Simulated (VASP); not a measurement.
# WSe2 in VASP: a series of runs, part 3 of 3

VASP 6.6.1. The steps go on from the part before.

**5. Single point, r2SCAN**

POSCAR

```
WSe2
1.0
    3.2141833824      0.0000000000      0.0000000000
   -1.6070916912      2.7835644616      0.0000000000
    0.0000000000      0.0000000000     17.7509538231
W Se
1 2
Direct
    0.0000000000      0.0000000000      0.0000000000
    0.3333333333      0.6666666667      0.0997865200
    0.3333333333      0.6666666667      0.9002134800
```

INCAR.step1

```
ALGO = Normal
EDIFF = 1E-4
ENCUT = 520
GGA = PE
ISMEAR = 0
LASPH = T
LCHARG = F
LREAL = F
LWAVE = T
NBANDS = 20
NELM = 60
PREC = Accurate
SIGMA = 0.05
```

INCAR.step2

```
ALGO = Normal
EDIFF = 1E-7
ENCUT = 520
ISIF = 2
ISMEAR = 0
ISTART = 1
LASPH = T
LCHARG = F
LMIXTAU = T
LREAL = F
LWAVE = F
METAGGA = R2SCAN
NBANDS = 20
NELM = 60
PREC = Accurate
SIGMA = 0.05
```

KPOINTS

```
k-points
0
Gamma
  12 12 2
```

The run is started by

```console
cat potpaw_PBE.64/W_sv/POTCAR potpaw_PBE.64/Se/POTCAR > POTCAR
cp INCAR.step1 INCAR
mpirun -np 1 vasp_std > vasp.out
cp INCAR.step2 INCAR
mpirun -np 1 vasp_std > vasp.out
```

Wall time 6.7 min (1 thread of AMD EPYC 9R45 (Zen 5), shared host); peak memory 0.34 GiB.

The run converged. Its results:

```yaml
Free_energy: -81.5684 eV
Largest_force: 1.199 eV/Å
Band_gap_on_the_k_mesh: 1.49 eV (least direct gap 2.23 eV)
```

Forces in eV/Å, atoms in the order of the input:
```
W    0.000  0.000  0.000
Se   0.000  0.000 -1.199
Se   0.000  0.000  1.199
```

Levels at points of the mesh, in eV from the valence-band top:
| k point | band 9 | band 10 | band 11 | band 12 | band 13 | band 14 | band 15 | band 16 | band 17 | band 18 |
| --- | --- | --- | --- | --- | --- | --- | --- | --- | --- | --- |
| (0.00, 0.00, 0.00) | -1.96 | -1.96 | -0.87 | -0.78 | -0.78 | 3.28 | 3.28 | 3.32 | 3.32 | 4.77 |
| (0.50, 0.00, 0.00) | -4.34 | -2.77 | -2.67 | -1.17 | -0.61 | 2.92 | 2.98 | 3.89 | 4.43 | 5.11 |
| (0.00, 0.00, 0.50) | -1.96 | -1.96 | -0.87 | -0.78 | -0.78 | 3.27 | 3.27 | 3.32 | 3.32 | 4.89 |
| (0.50, 0.00, 0.50) | -4.34 | -2.77 | -2.67 | -1.17 | -0.61 | 2.92 | 2.98 | 3.89 | 4.43 | 5.11 |

Caveat: there is no dipole correction, which matters where the two faces differ; the PAW data sets were made with another functional, which shifts forces and pressure a little; spin-orbit coupling is left out, which moves the levels of the heavy elements.

**6. Single point, r2SCAN**

POSCAR

```
WSe2
1.0
    3.3633944417      0.0000000000      0.0000000000
   -1.6816972209      2.9127850294      0.0000000000
    0.0000000000      0.0000000000     16.2109099311
W Se
1 2
Direct
    0.0000000000      0.0000000000      0.0000000000
    0.3333333333      0.6666666667      0.0997865200
    0.3333333333      0.6666666667      0.9002134800
```

INCAR.step1

```
PREC = Accurate ; ENCUT = 520
ISMEAR = 0 ; SIGMA = 0.05
LREAL = F ; LASPH = T
NELM = 80 ; NBANDS = 20
GGA = PE ; ALGO = Normal
EDIFF = 1E-4 ; LWAVE = T
LCHARG = F
```

INCAR.step2

```
PREC = Accurate ; ENCUT = 520
EDIFF = 1E-6 ; ISMEAR = 0
SIGMA = 0.05 ; LREAL = F
LASPH = T ; NELM = 80
ALGO = Normal ; ISIF = 2
LWAVE = F ; LCHARG = F
METAGGA = R2SCAN ; LMIXTAU = T
NBANDS = 20 ; ISTART = 1
```

KPOINTS

```
regular mesh
0
Gamma
  12 12 2
```

Potentials or basis: VASP PAW PBE potentials, release 64 (W_sv, Se).

The run is started by

```console
cat potpaw_PBE.64/W_sv/POTCAR potpaw_PBE.64/Se/POTCAR > POTCAR
cp INCAR.step1 INCAR
mpirun -np 1 vasp_std > vasp.out
cp INCAR.step2 INCAR
mpirun -np 1 vasp_std > vasp.out
```

OUTCAR:

```text
PREC = Accurate
   ENCUT = 520
   EDIFF = 1E-6
   ISMEAR = 0
   LREAL = F
   LASPH = T
   NELM = 80
   ISIF = 2
   METAGGA = R2SCAN
   ISTART = 1

 ion  position               nearest neighbor table
   1  0.000  0.000  0.000-   2 2.53   3 2.53   2 2.53   3 2.53   2 2.53   3 2.53
   2  0.333  0.667  0.100-   1 2.53   1 2.53   1 2.53
   3  0.333  0.667  0.900-   1 2.53   1 2.53   1 2.53

  LATTYP: Found a hexagonal cell.
 ALAT       =     3.3633944417
 C/A-ratio  =     4.8198063629

  Lattice vectors:

 A1 = (   3.3633944417,   0.0000000000,   0.0000000000)
 A2 = (  -1.6816972209,   2.9127850294,   0.0000000000)
 A3 = (   0.0000000000,   0.0000000000,  16.2109099311)

Analysis of symmetry for initial positions (statically):
=====================================================================
 Subroutine PRICEL returns:
 Original cell was already a primitive cell.

 Routine SETGRP: Setting up the symmetry group for a
 hexagonal supercell.

 Subroutine GETGRP returns: Found 12 space group operations
 (whereof 12 operations were pure point group operations)
 out of a pool of 24 trial point group operations.
[... 162 lines left out ...]
  free energy    TOTEN  =       -81.71800077 eV

  energy without entropy =      -81.71800077  energy(sigma->0) =      -81.71800077

 E-fermi :  -0.8694     XC(G=0):  -4.8704

 val. band max:       -1.1500689686   @ k =   0.0000   0.0000   0.5000
 cond. band min:       0.2363462979   @ k =   0.3333   0.3333   0.5000
 fundamental gap:      1.3864152665
 Fermi energy:        -0.8693806400

 k-point     1 :       0.0000    0.0000    0.0000
  band No.  band energies     occupation
      1     -77.1653      2.00000
      2     -40.7186      2.00000
      3     -40.6720      2.00000
      4     -40.6720      2.00000
      5     -16.4970      2.00000
      6     -15.0115      2.00000
[... 541 lines left out ...]
     19       6.0165      0.00000
     20       6.0692      0.00000

 [... further k-points ...]

------------------------ aborting loop because EDIFF is reached ----------------------------------------

  FORCE on cell =-STRESS in cart. coord.  units (eV):
  Direction    XX          YY          ZZ          XY          YZ          ZX
  --------------------------------------------------------------------------------------
  -------------------------------------------------------------------------------------
  Total       -0.6464525     -0.6464525      1.7316591      0.0000000      0.0000000      0.0000000
  in kB       -6.5215910     -6.5215910     17.4694548      0.0000000      0.0000000      0.0000000
  external PRESSURE =       1.4754243 kB  Pullay stress =       0.0000000 kB

 VOLUME and BASIS-vectors are now :
 -----------------------------------------------------------------------------
  energy-cutoff  :      520.00
  volume of cell :      158.82
      direct lattice vectors                 reciprocal lattice vectors
     3.363394442  0.000000000  0.000000000     0.297318681  0.171657021  0.000000000
    -1.681697221  2.912785029  0.000000000     0.000000000  0.343314041  0.000000000
     0.000000000  0.000000000 16.210909931     0.000000000  0.000000000  0.061686852

 POSITION                                       TOTAL-FORCE (eV/Angst)
 -----------------------------------------------------------------------------------
      0.00000      0.00000      0.00000        -0.000000      0.000000      0.000000
     -0.00000      1.94186      1.61763         0.000000     -0.000000      0.538444
     -0.00000      1.94186     14.59328         0.000000     -0.000000     -0.538444
 -----------------------------------------------------------------------------------
    total drift:                                0.000002     -0.000001     -0.000000

  FREE ENERGIE OF THE ION-ELECTRON SYSTEM (eV)
  ---------------------------------------------------
  free  energy   TOTEN  =       -81.7180007738 eV

  energy  without entropy=      -81.7180007738  energy(sigma->0) =      -81.71800077
```

Wall time 5.3 min (1 thread of AMD EPYC 9R45 (Zen 5), shared host); peak memory 0.37 GiB.

Results:

* Free energy: -81.7180 eV
* Largest force: 0.538 eV/Å
* Band gap on the k mesh: 1.39 eV (least direct gap 1.41 eV)

Forces on the atoms (eV/Å):
```
W    0.000  0.000  0.000
Se   0.000  0.000  0.538
Se   0.000  0.000 -0.538
```

Caveat: there is no dipole correction, which matters where the two faces differ; the PAW data sets were made with another functional, which shifts forces and pressure a little; spin-orbit coupling is left out, which moves the levels of the heavy elements.

**7. Single point, r2SCAN**

POSCAR

```
WSe2
1.0
    3.2644131109      0.0000000000      0.0000000000
   -1.6322065555      2.8270646825      0.0000000000
    0.0000000000      0.0000000000     17.2088864976
W Se
1 2
Direct
    0.0000000000      0.0000000000      0.0000000000
    0.3333333333      0.6666666667      0.0997865200
    0.3333333333      0.6666666667      0.9002134800
```

INCAR.step1

```
PREC     = Accurate       # precision mode
ENCUT    = 520            # plane-wave cutoff, eV
ISMEAR   = 0              # smearing method
SIGMA    = 0.05           # smearing width, eV
LREAL    = False          # projectors in reciprocal space
LASPH    = True           # aspherical terms in the spheres
NELM     = 100            # most SCF steps
NBANDS   = 20             # bands
GGA      = PE             # functional
ALGO     = Normal         # electronic algorithm
EDIFF    = 1E-4           # SCF threshold, eV
LWAVE    = True           # write WAVECAR
LCHARG   = False          # write CHGCAR
```

INCAR.step2

```
PREC     = Accurate       # precision mode
ENCUT    = 520            # plane-wave cutoff, eV
EDIFF    = 1E-6           # SCF threshold, eV
ISMEAR   = 0              # smearing method
SIGMA    = 0.05           # smearing width, eV
LREAL    = False          # projectors in reciprocal space
LASPH    = True           # aspherical terms in the spheres
NELM     = 100            # most SCF steps
ALGO     = Normal         # electronic algorithm
ISIF     = 2              # what is computed and relaxed
LWAVE    = False          # write WAVECAR
LCHARG   = True           # write CHGCAR
METAGGA  = R2SCAN         # meta-GGA
LMIXTAU  = True         
LELF     = True           # ELF
LVHAR    = True         
NBANDS   = 20             # bands
ISTART   = 1
```

KPOINTS is that of step 6.

The run is started by

```console
cat potpaw_PBE.64/W_sv/POTCAR potpaw_PBE.64/Se/POTCAR > POTCAR
cp INCAR.step1 INCAR
mpirun -np 1 vasp_std > vasp.out
cp INCAR.step2 INCAR
mpirun -np 1 vasp_std > vasp.out
```

It took 4.1 min on 1 thread of AMD EPYC 9R45 (Zen 5), shared host; peak memory 0.33 GiB.

The run converged. Its results:

```yaml
Free_energy: -81.7039 eV
Largest_force: 0.627 eV/Å
Band_gap_on_the_k_mesh: 1.69 eV (least direct gap 1.93 eV)
```

Forces in eV/Å, atoms in the order of the input:
```
W    0.000  0.000  0.000
Se   0.000  0.000 -0.627
Se   0.000  0.000  0.627
```

Levels at points of the mesh, in eV from the valence-band top:
```csv
k point,band 11,band 12,band 13,band 14,band 15,band 16
"(0.00, 0.00, 0.00)",-1.10,-1.10,-0.57,3.18,3.18,3.24
"(0.50, 0.00, 0.00)",-2.48,-1.11,-0.87,2.72,2.95,3.97
"(0.00, 0.00, 0.50)",-1.10,-1.10,-0.57,3.18,3.18,3.24
"(0.50, 0.00, 0.50)",-2.48,-1.11,-0.87,2.72,2.95,3.97
```

Caveat: there is no dipole correction, which matters where the two faces differ; the PAW data sets were made with another functional, which shifts forces and pressure a little; spin-orbit coupling is left out, which moves the levels of the heavy elements.

**8. Overview**

```csv
cell,gap on the mesh (eV),largest force (eV/Å)
"a = 3.503, b = 3.503, c = 14.948 Å, angles 90.0, 90.0, 120.0°, 3 atoms",0.08,2.26
"a = 3.122, b = 3.122, c = 18.811 Å, angles 90.0, 90.0, 120.0°, 3 atoms",1.15,2.19
"a = 3.411, b = 3.411, c = 15.757 Å, angles 90.0, 90.0, 120.0°, 3 atoms",0.89,1.12
"a = 3.214, b = 3.214, c = 17.751 Å, angles 90.0, 90.0, 120.0°, 3 atoms",1.49,1.20
"a = 3.363, b = 3.363, c = 16.211 Å, angles 90.0, 90.0, 120.0°, 3 atoms",1.39,0.54
"a = 3.264, b = 3.264, c = 17.209 Å, angles 90.0, 90.0, 120.0°, 3 atoms",1.69,0.63
```

Alike in all rows: task single point; level r2SCAN; potentials or basis VASP PAW PBE potentials, release 64 (W_sv, Se); no spin polarisation; k mesh 12 × 12 × 2; cutoff (eV) 520; smearing gaussian 0.05 eV.

Caveats: there is no dipole correction, which matters where the two faces differ; the PAW data sets were made with another functional, which shifts forces and pressure a little; spin-orbit coupling is left out, which moves the levels of the heavy elements.

Total energies depend on the potentials used, so only differences within one code and one set of settings carry meaning.
